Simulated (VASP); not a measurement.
The system is Al.

```
Al
1.0
    -1.61762    1.61762    1.61762
     1.61762   -1.61762    1.61762
     1.61762    1.61762   -1.61762
Al
1
Direct
  0.00000 0.00000 0.00000
```

This isn't the form of Al at room conditions, which is fcc.

Base run:

| Item | Value |
| --- | --- |
| Program | VASP 6.6.1 |
| Functional | PBEsol |
| Potentials or basis | VASP PAW PBE potentials, release 64 (Al) |
| Cutoff | 500 eV |
| k mesh | 19 × 19 × 19 |
| Occupations | fermi-dirac, width 0.05 eV |
| Spin | no spin polarisation |

Its results: band gap on the k mesh zero (an odd number of electrons rules out a gap without spin polarisation); pressure -1.4 GPa.

Q: After a change of settings the same cell gave: band gap on the k mesh zero (an odd number of electrons rules out a gap without spin polarisation); pressure -3.5 GPa. Which change was it?
A. functional from PBEsol to PBE
B. cutoff from 500 eV to 400 eV; occupations from fermi-dirac, width 0.05 eV to gaussian, width 0.15 eV; further incar settings from ALGO = Normal; EDIFF = 1e-06; NBANDS = 8 to ALGO = Normal; EDIFF = 1e-08; NBANDS = 8
C. cutoff from 500 eV to 400 eV; further incar settings from ALGO = Normal; EDIFF = 1e-06; NBANDS = 8 to ALGO = Normal; EDIFF = 1e-08; NBANDS = 8
D. functional from PBEsol to r2SCAN; cutoff from 500 eV to 550 eV

A: D.

Caveats: the PAW data sets were made with another functional, which shifts forces and pressure a little; the cell stands under tension (at least some runs).

Timing: 6 timed runs behind this needed 15 to 72 s of wall time each (median 20 s), on one MPI rank of Intel Xeon 8259CL. Of these: PBE single point, 22 s; PBEsol single point, 28 s; r2SCAN single point, 72 s. Launch command: `mpirun -np 1 vasp_std > vasp.out`. This isn't a like-for-like benchmark. The hosts were shared with other jobs.
